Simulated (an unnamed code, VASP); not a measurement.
# Be3CdS2: VASP beside the unnamed code

INCAR

```
  PREC = Accurate
  ENCUT = 600
  EDIFF = 1E-7
  ISMEAR = 0
  SIGMA = 0.1
  LREAL = False
  LASPH = True
  NELM = 120
  ALGO = Normal
  ISIF = 3
  LWAVE = False
  LCHARG = False
  GGA = PE
  IBRION = 2
  NSW = 90
  EDIFFG = -0.04
  GGA_COMPAT = False
  NELMIN = 4
```

KPOINTS

```
regular mesh
0
Gamma
  4 4 6
```

The input POSCAR:

```
Be3CdS2
1.0
    2.3535603900     -4.9793801100      0.0000000000
    2.3535603900      4.9793801100      0.0000000000
    0.0000000000      0.0000000000      3.7064405700
Be Cd S
3 1 2
Direct
    0.1453886600      0.8546113400      0.5000000000
    0.8546113400      0.1453886600      0.5000000000
    0.5000000000      0.5000000000      0.0000000000
    0.0000000000      0.0000000000      0.0000000000
    0.6549724500      0.3450275500      0.5000000000
    0.3450275500      0.6549724500      0.5000000000
```

Input for the unnamed code:

```yaml
crystal:
  lattice:
    - [2.35356039, -4.97938011, 0.0]
    - [2.35356039, 4.97938011, 0.0]
    - [0.0, 0.0, 3.70644057]
  atoms:
    - { symbol: Be, position: [0.14538866, 0.85461134, 0.5] }
    - { symbol: Be, position: [0.85461134, 0.14538866, 0.5] }
    - { symbol: Be, position: [0.5, 0.5, 0.0] }
    - { symbol: Cd, position: [0.0, 0.0, 0.0] }
    - { symbol: S, position: [0.65497245, 0.34502755, 0.5] }
    - { symbol: S, position: [0.34502755, 0.65497245, 0.5] }
basis:
  ecutwfc: 420
kpoints:
  mp_grid: { grid: [4, 4, 6] }
hamiltonian:
  xc: pbe
scf:
  occupations: { method: gaussian, width: 0.1 }
  lower_state_search: "off"
output:
  forces: true
  stress: true
  eigenvalues: true
relax:
  adjacent_minimum: "off"
  f_tol: 0.04
  max_steps: 70
  cell: { stress_tol: 0.4 }
```

Change from the starting cell: species swapped into the Li2CeO3 type (Cmmm, No. 65).

Alike in both runs: task relaxation of cell and atoms; functional PBE; k mesh 4 × 4 × 6; occupations gaussian, width 0.1 eV; no spin polarisation.

|  | VASP | unnamed code |
| --- | --- | --- |
| version | VASP 6.6.1 | unnamed code |
| potentials or method | VASP PAW PBE potentials, release 64 (Be, Cd, S), cutoff 600 eV | scalar-relativistic, plane waves, PAW |
| valence electrons in the cell | 30 | 38 |

```csv
,VASP,unnamed code,unnamed code less VASP
"gap on the k mesh at the Fermi level, each at its own relaxed structure (eV)",none,none,-
relaxed volume (Å³/atom),16.93,15.58,-1.346
relaxed length of the cell vector where the two differ most in proportion (Å),3.172,3.279,+0.1073
```

A gap of «none» marks a metal or a gap that the smearing closes. One of these differences is far larger than is usual between the two programs; its cause wasn't traced. VASP's potentials hold 30 valence electrons a cell and the unnamed code's 38, so a difference there can come from the potentials and not from the codes.

The k mesh is coarse, so the values compare programs but aren't converged. Noted on VASP's run: the volume moved by over 15 %.

Cost of the runs:

|  | VASP | unnamed code |
| --- | --- | --- |
| wall time | not given | 26 s |
| run on | 1 core | 1 thread |
| processor | Intel Xeon Platinum 8488C (Sapphire Rapids) | Intel Xeon at 2.7 GHz |
| launch command | `mpirun -np 1 vasp_std > vasp.out` | `dft run input.yaml --threads 1 --pin off --max-ram 2560MiB --backend cpu --events-out ev --progress --plain --runs-dir out` |

Each time is that of a single run on a shared host, so it is rough. The unnamed code's time covers its whole relaxation, of 8 steps. The unnamed code was a development build. These times show the scale of the cost.
